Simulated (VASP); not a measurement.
A run of VASP 6.6.1 is set up as follows.

The input INCAR:

```
SYSTEM = Si15HC16
PREC = Accurate
ENCUT = 520
EDIFF = 1E-6
ISMEAR = -1
SIGMA = 0.01
LREAL = Auto
LASPH = .TRUE.
NELM = 120
ALGO = Normal
ISIF = 2
LWAVE = .FALSE.
LCHARG = .FALSE.
GGA = PE
NELECT = 124.0
NBANDS = 84
GGA_COMPAT = .FALSE.
```

The input KPOINTS:

```
Automatic mesh
0
G
  1 1 1
  0 0 0
```

Contents of POSCAR:

```
Si15HC16
1.0
    6.1879230256      0.0000000581      0.0000000000
   -3.0939615631      5.3588985078      0.0000000000
    0.0000000000      0.0000000000     10.1287833594
Si C H
15 16 1
Direct
    0.3339926863      0.1636687921      0.9370438670
    0.0034534357      0.0017091195      0.6891869848
   -0.0077210977     -0.0072221810      0.1875198721
    0.3319461722      0.6632894308      0.9354188168
    0.1613357434      0.8374003792      0.4377285066
   -0.0071999410      0.4969556749      0.6901128024
   -0.0100716784      0.5045705482      0.1909169606
    0.8301676438      0.1621593267      0.9368923262
    0.6463730890      0.3102910700      0.4312684630
    0.4978938102     -0.0049753836      0.6874274581
    0.4939571091     -0.0049913445      0.1841262715
    0.8345051592      0.6675849327      0.9413088353
    0.6799325081      0.8437958830      0.4384562780
    0.5070822437      0.4996926234      0.6898108557
    0.5049574811      0.5060103997      0.1893408910
    0.3370344179      0.1651234623      0.7507438258
    0.1619882112      0.3367821896      0.2230617137
    0.0115774688      0.0148404361      0.5007960823
    0.0006105707      0.0017651079      0.0011036307
    0.3312954669      0.6596492251      0.7473998202
    0.1630288865      0.8356842358      0.2502396481
   -0.0507258478      0.5198237005      0.5079400374
   -0.0005011434      0.4953128660      0.0015839384
    0.8326664851      0.1625531072      0.7498673350
    0.6561546294      0.3264553251      0.2469351516
    0.4913604931     -0.0126080010      0.5009371043
    0.4968028244     -0.0049272750     -0.0007017928
    0.8373186185      0.6680737096      0.7577720265
    0.6634517976      0.8362454178      0.2502758640
    0.5636585944      0.5271570249      0.5078500408
    0.4968552435      0.4975076843      0.0004316549
    0.1385872782      0.2182670350      0.4771415141
```

Potentials or basis: VASP PAW PBE potentials, release 64 (Si, C, H).

Command:

```console
$ cat potpaw_PBE.64/Si/POTCAR potpaw_PBE.64/C/POTCAR potpaw_PBE.64/H/POTCAR > POTCAR
$ mpirun -np 1 vasp_gam > vasp.out
```

Question: Estimate the largest force.

Answer: 1.828 eV/Å.

Forces in eV/Å, atoms in the order of the input:
```
Si  -0.217  0.226  0.792
Si   0.101  0.219  0.710
Si  -0.065  1.087  0.564
Si  -0.093 -0.234  0.857
Si   0.485 -0.398 -0.171
Si   0.558 -0.281  0.712
Si   0.868 -0.537  0.258
Si   0.055  0.236  0.792
Si   0.399  0.166 -0.023
Si   0.131 -0.024  0.680
Si  -0.117  0.132  0.585
Si  -0.092 -0.329  1.533
Si  -0.836  0.063 -0.517
Si  -0.371 -0.293  0.950
Si  -1.032 -0.623  0.277
C   -0.112  0.098 -0.769
C    0.147 -0.023 -1.292
C    0.378  1.569  0.232
C    0.078 -0.198 -0.779
C   -0.218  0.010 -0.705
C   -0.255 -0.458 -0.069
C   -0.985  0.471  0.122
C   -0.327  0.209 -0.812
C   -0.247  0.041 -0.628
C    0.110  0.326  0.063
C    0.077 -0.442 -1.083
C    0.056 -0.015 -0.548
C   -0.187  0.376 -1.520
C    0.676 -0.375  0.031
C    1.359  0.450  0.310
C    0.440  0.202 -0.742
H   -0.763 -1.650  0.193
```

Caveat: the k points lie up to 1.17 Å⁻¹ apart, too coarse for converged energies, forces and pressures; the cell carries a net charge on a neutralising background, which shifts energy and pressure.

Run time: the PBE single point behind this (32 atoms in its input) took 64 s of wall time on one MPI rank of Intel Xeon 8481C. The host was shared, so the time is rough.
